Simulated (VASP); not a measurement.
# LiF (Fm-3m) in VASP: settings compared, part 2 of 2

VASP 6.6.1. Earlier steps stand in the parts before.

## (3) Single point, RPBE+D4 (8.36 Å³/atom)

This run uses another cell than the first one, of 8.36 Å³/atom.

File INCAR:

```
  PREC = Accurate
  ENCUT = 750
  EDIFF = 1E-6
  ISMEAR = 0
  SIGMA = 0.05
  LREAL = F
  LASPH = T
  NELM = 120
  ALGO = Normal
  ISIF = 2
  LWAVE = F
  LCHARG = T
  GGA = RP
  IVDW = 13
  LELF = T
  LVHAR = T
  NBANDS = 12
  GGA_COMPAT = F
```

File KPOINTS:

```
regular mesh
0
Gamma
  10 10 10
```

File POSCAR:

```
LiF
1.0
    0.0000000000      2.0294051539      2.0294051539
    2.0294051539      0.0000000000      2.0294051539
    2.0294051539      2.0294051539      0.0000000000
Li F
1 1
Direct
    0.0000000000      0.0000000000      0.0000000000
    0.5000000000      0.5000000000      0.5000000000
```

Potentials or basis: VASP PAW PBE potentials, release 64 (Li_sv, F).

Command:

```bash
> cat potpaw_PBE.64/Li_sv/POTCAR potpaw_PBE.64/F/POTCAR > POTCAR
> mpirun -np 1 vasp_std > vasp.out
```

OUTCAR:

```text
PREC = Accurate
   ENCUT = 750
   EDIFF = 1E-6
   ISMEAR = 0
   LREAL = F
   LASPH = T
   NELM = 120
   ISIF = 2
   GGA = RP
   IVDW = 13

 ion  position               nearest neighbor table
   1  0.000  0.000  0.000-   2 2.03   2 2.03   2 2.03   2 2.03   2 2.03   2 2.03
   2  0.500  0.500  0.500-   1 2.03   1 2.03   1 2.03   1 2.03   1 2.03   1 2.03

  LATTYP: Found a face centered cubic cell.
 ALAT       =     4.0588103078

  Lattice vectors:

 A1 = (   0.0000000000,   2.0294051539,   2.0294051539)
 A2 = (   2.0294051539,   0.0000000000,   2.0294051539)
 A3 = (   2.0294051539,   2.0294051539,   0.0000000000)

Analysis of symmetry for initial positions (statically):
=====================================================================
 Subroutine PRICEL returns:
 Original cell was already a primitive cell.

 Routine SETGRP: Setting up the symmetry group for a
 face centered cubic supercell.

 Subroutine GETGRP returns: Found 48 space group operations
 (whereof 48 operations were pure point group operations)
 out of a pool of 48 trial point group operations.

The static configuration has the point symmetry O_h .

Analysis of symmetry for dynamics (positions and initial velocities):
=====================================================================
 Subroutine PRICEL returns:
 Original cell was already a primitive cell.

 Routine SETGRP: Setting up the symmetry group for a
 face centered cubic supercell.

 Subroutine GETGRP returns: Found 48 space group operations
 (whereof 48 operations were pure point group operations)
 out of a pool of 48 trial point group operations.

The dynamic configuration has the point symmetry O_h .

 Subroutine INISYM returns: Found 48 space group operations
 (whereof 48 operations are pure point group operations),
 and found     1 'primitive' translations

----------------------------------------------------------------------------------------

                                     Primitive cell

  volume of cell :      16.7162

  direct lattice vectors                    reciprocal lattice vectors
[... 119 lines left out ...]
 Gauss-broadening in eV      SIGMA  =   0.05
  energy-cutoff  :      750.00
  volume of cell :       16.72
 maximum number of plane-waves:       794
 NGX is ok and might be reduce to    28

 number of electron      10.0000000 magnetization

 number of electron       9.9999999 magnetization

 Free energy of the ion-electron system (eV)
  ---------------------------------------------------
  ext. energy  EPLUGINS =         0.00000000
  ---------------------------------------------------
  free energy    TOTEN  =        -9.22355947 eV

  energy without entropy =       -9.22355947  energy(sigma->0) =       -9.22355947

 E-fermi :  -0.5925     XC(G=0):  -9.5218

 val. band max:       -0.9693926074   @ k =   0.0000   0.0000   0.0000
 cond. band min:       8.1709266216   @ k =   0.0000   0.0000   0.0000
 fundamental gap:      9.1403192290
 Fermi energy:        -0.5924527643

 k-point     1 :       0.0000    0.0000    0.0000
  band No.  band energies     occupation
      1     -42.2380      2.00000
      2     -20.9882      2.00000
      3      -0.9694      2.00000
      4      -0.9694      2.00000
      5      -0.9694      2.00000
      6       8.1709      0.00000
      7      23.1952      0.00000
      8      23.1952      0.00000
      9      23.1952      0.00000
     10      23.3595      0.00000
     11      23.3595      0.00000
     12      23.3595      0.00000
[... 331 lines left out ...]
 k-point    24 :       0.4000    0.3000    0.0000
  band No.  band energies     occupation
      1     -42.1869      2.00000
      2     -20.4943      2.00000
      3      -3.1722      2.00000
      4      -1.7977      2.00000
      5      -1.6922      2.00000
      6      12.1589      0.00000
      7      15.9653      0.00000
      8      17.6297      0.00000
      9      19.3147      0.00000
     10      20.3572      0.00000
     11      32.6674      0.00000
     12      33.7401      0.00000

 [... further k-points ...]

------------------------ aborting loop because EDIFF is reached ----------------------------------------

  DFT-D4 for vdW energy calculation

  Edisp (eV):   -0.27624

  FORCE on cell =-STRESS in cart. coord.  units (eV):
  Direction    XX          YY          ZZ          XY          YZ          ZX
  --------------------------------------------------------------------------------------
  -------------------------------------------------------------------------------------
  Total       0.06211     0.06211     0.06211     0.00000     0.00000    -0.00000
  in kB       5.95317     5.95317     5.95317     0.00000     0.00000    -0.00000
  external pressure =        5.95 kB  Pullay stress =        0.00 kB

 VOLUME and BASIS-vectors are now :
 -----------------------------------------------------------------------------
  energy-cutoff  :      750.00
  volume of cell :       16.72
      direct lattice vectors                 reciprocal lattice vectors
     0.000000000  2.029405154  2.029405154    -0.246377614  0.246377614  0.246377614
     2.029405154  0.000000000  2.029405154     0.246377614 -0.246377614  0.246377614
     2.029405154  2.029405154  0.000000000     0.246377614  0.246377614 -0.246377614

 POSITION                                       TOTAL-FORCE (eV/Angst)
 -----------------------------------------------------------------------------------
      0.00000      0.00000      0.00000         0.000000      0.000000      0.000000
      2.02941      2.02941      2.02941        -0.000000     -0.000000     -0.000000
 -----------------------------------------------------------------------------------
    total drift:                                0.000000      0.000000      0.000000

  FREE ENERGIE OF THE ION-ELECTRON SYSTEM (eV)
  ---------------------------------------------------
  free  energy   TOTEN  =        -9.4998000156 eV

  energy  without entropy=       -9.4998000156  energy(sigma->0) =       -9.49980002
```

Run time: 17 s. Hardware: 1 thread of Intel Xeon Platinum 8375C at 2.90GHz (Ice Lake), shared host; peak memory 0.15 GiB.

What came out:

- Free energy: -9.4998 eV
- Pressure: 0.6 GPa
- Band gap on the k mesh: 9.14 eV
- Dispersion energy per atom: -0.138 eV

Caveat: the PAW data sets were made with another functional, which shifts forces and pressure a little.

## (4) Single point, PBE

This run uses another cell than the first one, of 8.17 Å³/atom.

File INCAR:

```
PREC = Accurate ; ENCUT = 750
EDIFF = 1E-6 ; ISMEAR = 0
SIGMA = 0.05 ; LREAL = False
LASPH = True ; NELM = 120
ALGO = Normal ; ISIF = 2
LWAVE = False ; LCHARG = True
GGA = PE ; LELF = True
LVHAR = True ; ISYM = 0
NBANDS = 12 ; GGA_COMPAT = False
```

KPOINTS is that of step 3.

File POSCAR:

```
LiF
1.0
    0.0000000000      2.0140017468      2.0140017468
    2.0140017468      0.0000000000      2.0140017468
    2.0140017468      2.0140017468      0.0000000000
Li F
1 1
Direct
    0.0000000000      0.0000000000      0.0000000000
    0.5000000000      0.5000000000      0.5000000000
```

Command:

```bash
> cat potpaw_PBE.64/Li_sv/POTCAR potpaw_PBE.64/F/POTCAR > POTCAR
> mpirun -np 1 vasp_std > vasp.out
```

It took 2.3 min on 1 thread of Intel Xeon Platinum 8375C at 2.90GHz (Ice Lake), shared host; peak memory 0.26 GiB.

Results (log left out):

```
Free energy            : -9.6426 eV
Pressure               : 1.4 GPa
Band gap on the k mesh : 9.08 eV
```

Levels at points of the mesh, in eV from the valence-band top:
```csv
k point,band 2,band 3,band 4,band 5,band 6,band 7,band 8,band 9
"(0.00, 0.00, 0.00)",-19.97,0.00,0.00,0.00,9.08,23.97,23.97,23.97
"(0.50, 0.00, 0.00)",-19.54,-2.52,-0.23,-0.23,10.78,16.73,18.90,18.90
"(0.00, 0.50, 0.00)",-19.54,-2.52,-0.23,-0.23,10.78,16.73,18.90,18.90
"(0.00, 0.00, 0.50)",-19.54,-2.52,-0.23,-0.23,10.78,16.73,18.90,18.90
"(0.50, 0.50, 0.50)",-19.54,-2.52,-0.23,-0.23,10.78,16.73,18.90,18.90
"(0.50, 0.50, 0.00)",-19.27,-3.00,-1.00,-1.00,14.81,16.48,17.43,20.24
"(0.00, 0.50, 0.50)",-19.27,-3.00,-1.00,-1.00,14.81,16.48,17.43,20.24
"(0.50, 0.00, 0.50)",-19.27,-3.00,-1.00,-1.00,14.81,16.48,17.43,20.24
```

## (5) Summary

```tsv
level	cell	gap on the mesh (eV)	pressure (GPa)
PBE+D4	a = 2.854 Å, angles 60.0°, 2 atoms	9.03	-0.3
RPBE+D4	a = 2.870 Å, angles 60.0°, 2 atoms	9.14	0.6
PBE	a = 2.848 Å, angles 60.0°, 2 atoms	9.08	1.4
```

Alike in all rows: task single point; potentials or basis VASP PAW PBE potentials, release 64 (Li_sv, F); no spin polarisation; k mesh 10 × 10 × 10; cutoff (eV) 750; smearing gaussian 0.05 eV.

Caveats: the PAW data sets were made with another functional, which shifts forces and pressure a little (at least some runs).

Absolute energies hang on the potentials; compare differences alone.
